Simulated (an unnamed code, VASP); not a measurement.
## One calculation of HfC, two programs

```xyz
4
Lattice="3.2582 0.0000 0.0000 -1.6291 2.8217 0.0000 0.0000 0.0000 5.3192" Properties=species:S:1:pos:R:3 pbc="T T T"
Hf    0.0000    0.0000    0.0000
Hf    0.0000    0.0000    2.6596
C     0.0000    1.8811    1.3298
C     1.6291    0.9406    3.9894
```

Alike in both runs: task relaxation of cell and atoms; functional PBEsol; k mesh 12 × 12 × 9; occupations gaussian, width 0.1 eV; no spin polarisation.

|  | VASP | unnamed code |
| --- | --- | --- |
| version | VASP 6.6.1 | unnamed code |
| potentials or method | VASP PAW PBE potentials, release 64 (Hf_pv, C) | scalar-relativistic, plane waves, PAW |
| plane-wave cutoff (eV) | 600 | 420 |
| valence electrons in the cell | 28 | 60 |

|  | VASP | unnamed code | unnamed code less VASP |
| --- | --- | --- | --- |
| gap on the k mesh at the Fermi level, each at its own relaxed structure (eV) | none | none | - |
| relaxed volume (Å³/atom) | 12.91 | 12.94 | +0.036 |

VASP's potentials were made for PBE, not for PBEsol. A gap of «none» marks a metal or a gap that the smearing closes. VASP's potentials hold 28 valence electrons a cell and the unnamed code's 60, so a difference there can come from the potentials and not from the codes.

Spin-orbit coupling is off throughout.

Cost of the runs:

|  | VASP | unnamed code |
| --- | --- | --- |
| wall time | not given | 84 s |
| run on | 1 core | 1 thread |
| processor | AMD EPYC 7R43 (Zen 3) | Arm Neoverse V1 |
| launch command | `mpirun -np 1 vasp_std > vasp.out` | `dft run input.yaml --threads 1 --pin off --max-ram 2560MiB --backend cpu --events-out ev --progress --plain --runs-dir out` |

Each run was timed once on a host shared with other jobs, which can slow it. The unnamed code's time covers its whole relaxation, of 8 steps. The unnamed code was a development build. These times show the scale of the cost.
